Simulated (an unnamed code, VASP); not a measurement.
# One calculation of Ta, two programs

```
CELL_PARAMETERS angstrom
4.67515 0.00000 0.00000
-2.33757 4.04880 0.00000
0.00000 0.00000 17.90860
ATOMIC_POSITIONS crystal
Ta 0.16667 0.33333 0.47295
Ta 0.50000 0.00000 0.50000
Ta 0.83333 0.66667 0.52705
```

Alike in both runs: task single point; functional r2SCAN; k mesh 10 × 10 × 1; occupations fermi-dirac, width 0.1 eV; no spin polarisation.

```csv
,VASP,unnamed code
version,VASP 6.6.1,unnamed code
potentials or method,"VASP PAW PBE potentials, release 64 (Ta_pv)","PAW with the unnamed code's default frozen-core files, scalar-relativistic"
plane-wave cutoff (eV),440,500
valence electrons in the cell,33,39
```

```csv
,VASP,unnamed code,unnamed code less VASP
rms of the force components (eV/Å),0.012,0.001,-0.0108
```

VASP's potentials were made for PBE, not for r2SCAN. Atom by atom the forces differ by 0.011 eV/Å (rms over components). VASP's potentials hold 33 valence electrons a cell and the unnamed code's 39, so a difference there can come from the potentials and not from the codes. The unnamed code's warnings: structure snapped to symmetry, xc potential rough in thin density.

Neither program's run includes spin-orbit coupling.

How long it took:

- unnamed code: 45 s of wall time on 1 thread of an Intel Xeon 6975P-C (Granite Rapids), started by `dft run input.yaml --threads 1 --pin off --max-ram 3584MiB --backend cpu --events-out ev --progress --plain --runs-dir out`.

Each run was timed once on a host shared with other jobs, which can slow it. A time includes anything else that the run computed. The unnamed code was a development build. These times show the scale of the cost.
